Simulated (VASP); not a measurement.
The system is Ir.

```xyz
1
Lattice="0.0000 1.9156 1.9156 1.9156 0.0000 1.9156 1.9156 1.9156 0.0000" Properties=species:S:1:pos:R:3 pbc="T T T"
Ir    0.0000    0.0000    0.0000
```

Base run:

| Item | Value |
| --- | --- |
| Program | VASP 6.6.1 |
| Functional | PBE |
| Potentials or basis | VASP PAW PBE potentials, release 64 (Ir) |
| Cutoff | 500 eV |
| k mesh | 15 × 15 × 15 |
| Occupations | fermi-dirac, width 0.2 eV |
| Spin | no spin polarisation |

Its results: band gap on the k mesh zero (an odd number of electrons rules out a gap without spin polarisation); pressure 13.3 GPa.

Q: The run is repeated on the same cell with these changes: occupations from fermi-dirac, width 0.2 eV to fermi-dirac, width 0.05 eV. What comes out?

A: Band gap on the k mesh zero (an odd number of electrons rules out a gap without spin polarisation); pressure 12.1 GPa.

Caveats: the cell stands under pressure; spin-orbit coupling is left out, which moves the levels of the heavy elements.

Time and hardware: of two timed runs behind this (PBE single point), the shorter took 21 s of wall time and the longer 22 s, on one MPI rank of AMD EPYC 7571. Launch command: `mpirun -np 1 vasp_std > vasp.out`. The hosts were shared, so the times are rough.
